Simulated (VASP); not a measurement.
Input of a VASP 6.6.1 run:

The input INCAR:

```
SYSTEM = Al3Co2Ru
PREC = Accurate
ENCUT = 600
EDIFF = 1E-7
ISMEAR = 0
SIGMA = 0.1
LREAL = .False.
LASPH = .True.
NELM = 60
ALGO = Fast
ISIF = 4
LWAVE = .False.
LCHARG = .False.
GGA = PE
IBRION = 2
NSW = 50
EDIFFG = -0.01
```

KPOINTS

```
Automatic mesh
0
Gamma
  12 12 8
  0 0 0
```

Contents of POSCAR:

```
Al3Co2Ru
1.0
    4.1506367582      0.0000000000      0.0000000000
   -2.0753183791      3.5945568745      0.0000000000
    0.0000000000      0.0000000000      5.0961129910
Al Co Ru
3 2 1
Direct
    0.3333333333      0.6666666667      0.3253947196
    0.6666666667      0.3333333333      0.6746052804
    0.0000000000      0.0000000000      0.0000000000
    0.3333333333      0.6666666667      0.8367133063
    0.6666666667      0.3333333333      0.1632866937
    0.0000000000      0.0000000000      0.5000000000
```

Potentials or basis: VASP PAW PBE potentials, release 64 (Al, Co, Ru_pv).

The run is started by

```bash
$ cat potpaw_PBE.64/Al/POTCAR potpaw_PBE.64/Co/POTCAR potpaw_PBE.64/Ru_pv/POTCAR > POTCAR
$ mpirun -np 1 vasp_std > vasp.out
```

Q: Estimate the band gap on the k mesh.

A: Zero (an odd number of electrons rules out a gap without spin polarisation).

Final structure:
```cif
data_structure
_symmetry_space_group_name_H-M 'P 1'
_symmetry_Int_Tables_number 1
_cell_length_a 4.1509
_cell_length_b 4.1509
_cell_length_c 5.0954
_cell_angle_alpha 90.000
_cell_angle_beta 90.000
_cell_angle_gamma 120.000
_cell_volume 76.03
loop_
_atom_site_label
_atom_site_type_symbol
_atom_site_fract_x
_atom_site_fract_y
_atom_site_fract_z
_atom_site_occupancy
Al1 Al 0.33333 0.66667 0.32575 1
Al2 Al 0.66667 0.33333 0.67425 1
Al3 Al 0.00000 0.00000 0.00000 1
Co1 Co 0.33333 0.66667 0.83648 1
Co2 Co 0.66667 0.33333 0.16352 1
Ru1 Ru 0.00000 0.00000 0.50000 1
```

Caveat: the run has no spin polarisation. Spin polarisation is off, so any magnetic state and its effect on volume and gap are missing.

Timing: the PBE cell relaxation behind this (6 atoms in its input) took 5.3 min on one MPI rank of Intel Xeon 6975P-C (Granite Rapids). The host was shared with other jobs.
